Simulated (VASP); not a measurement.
A run of VASP 6.6.1 is set up as follows.

The input INCAR:

```
ALGO = Normal
EDIFF = 1E-6
ENCUT = 500
GGA = PS
GGA_COMPAT = F
ISIF = 2
ISMEAR = -1
LASPH = T
LCHARG = T
LELF = T
LREAL = F
LVHAR = T
LWAVE = F
NBANDS = 13
NELM = 120
PREC = Accurate
SIGMA = 0.15
```

KPOINTS

```
k-points
0
Gamma
  20 20 20
```

File POSCAR:

```
W
1.0
   -1.6771650000      1.6771650000      1.6372325000
    1.6771650000     -1.6771650000      1.6372325000
    1.6771650000      1.6771650000     -1.6372325000
W
1
Direct
    0.0000000000      0.0000000000      0.0000000000
```

Potentials or basis: VASP PAW PBE potentials, release 64 (W_sv).

Command:

```console
$ cat potpaw_PBE.64/W_sv/POTCAR > POTCAR
$ mpirun -np 1 vasp_std > vasp.out
```

Question: Estimate the pressure.

Answer: -36.6 GPa.

Question: Estimate the band gap on the k mesh.

Answer: Zero (bands 7 and 8 overlap by 5.09 eV).

Stress tensor (GPa, compression positive):
```
-38.43   0.00   0.00
  0.00 -38.43   0.00
  0.00   0.00 -33.03
```

Caveat: the stress differs along the axes, from -38 to -33 GPa; the PAW data sets were made with another functional, which shifts forces and pressure a little; spin-orbit coupling is left out, which moves the levels of the heavy elements.

Time and hardware: the PBEsol single point behind this took 50 s of wall time on one MPI rank of Intel Xeon 8481C. The host was shared with other jobs.
